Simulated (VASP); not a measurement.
# Mn: single point with PBEsol

Crystal: Mn.

```
Mn
1.0
     2.38775    0.00000    0.00000
    -1.19388    2.06785    0.00000
     0.00000    0.00000    7.70061
Mn
4
Direct
  0.00000 0.00000 0.00000
  0.00000 0.00000 0.50000
  0.33333 0.66667 0.25000
  0.66667 0.33333 0.75000
```

This cell differs from its parent crystal: volume scaled by 0.92.

| Quantity | Value |
| --- | --- |
| Program | VASP 6.6.1 |
| Task | single point |
| Functional | PBEsol |
| Potentials or basis | VASP PAW PBE potentials, release 64 (Mn_pv) |
| Cutoff | 520 eV |
| k mesh | 16 × 16 × 5 |
| Occupations | fermi-dirac, width 0.1 eV |
| Spin | no spin polarisation |
| Dipole correction | no |
| Further INCAR settings | ALGO = Normal; EDIFF = 1e-07; NBANDS = 34 |

```yaml
Pressure: 30.9 GPa
Band_gap_on_the_k_mesh: zero (band 26 reaches 13.71 eV, above the bottom of band 27 at 11.07 eV)
```

Stress tensor (GPa, compression positive):
```
30.98  0.00  0.00
 0.00 30.98  0.00
 0.00  0.00 30.75
```

Levels at points of the mesh, in eV from the Fermi level:
| k point | band 24 | band 25 | band 26 | band 27 | band 28 | band 29 |
| --- | --- | --- | --- | --- | --- | --- |
| (0.00, 0.00, 0.00) | -0.94 | -0.94 | -0.84 | -0.84 | 0.27 | 0.27 |
| (0.50, 0.00, 0.00) | 0.11 | 0.12 | 1.60 | 2.09 | 2.09 | 2.20 |

Wall time 89 s on 1 thread of Intel(R) Xeon(R) Platinum 8488C (Sapphire Rapids), on a shared host, peak memory 0.21 GiB.

Caveat: the PAW data sets were made with another functional, which shifts forces and pressure a little; the run has no spin polarisation. Spin polarisation is off, so any magnetic state and its effect on volume and gap are missing.
